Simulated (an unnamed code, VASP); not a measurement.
Two plane-wave programs on WS2

```
CELL_PARAMETERS angstrom
3.18422 0.00000 0.00000
-1.59211 2.75762 0.00000
0.00000 0.00000 12.97828
ATOMIC_POSITIONS crystal
W 0.33333 0.66667 0.25000
W 0.66667 0.33333 0.75000
S 0.33333 0.66667 0.62980
S 0.66667 0.33333 0.12980
S 0.33333 0.66667 0.87020
S 0.66667 0.33333 0.37020
```

Alike in both runs: task relaxation of cell and atoms; functional r2SCAN; k mesh 12 × 12 × 2; occupations gaussian, width 0.02 eV; no spin polarisation.

|  | VASP | unnamed code |
| --- | --- | --- |
| version | VASP 6.6.1 | unnamed code |
| potentials or method | VASP PAW PBE potentials, release 64 (W_sv, S) | scalar-relativistic, plane waves, PAW |
| plane-wave cutoff (eV) | 600 | 500 |
| valence electrons in the cell | 52 | 52 |

```csv
,VASP,unnamed code,unnamed code less VASP
"gap on the k mesh at the Fermi level, each at its own relaxed structure (eV)",1.35,1.37,+0.021
relaxed volume (Å³/atom),18.99,19.09,+0.101
relaxed length of the cell vector where the two differ most in proportion (Å),12.985,13.067,+0.0817
```

VASP's potentials were made for PBE, not for r2SCAN.

Spin-orbit coupling is off throughout.

Cost of the runs:

- unnamed code: 84 s of wall time on 1 thread of an Intel Xeon 6975P-C (Granite Rapids), started by `dft run input.yaml --threads 1 --pin off --max-ram 2560MiB --backend cpu --events-out ev --progress --plain --runs-dir out`.

Each run was timed once on a shared host, so it is rough. The unnamed code's time covers its whole relaxation, of 6 steps. The unnamed code was a development build. These times show the scale of the cost.
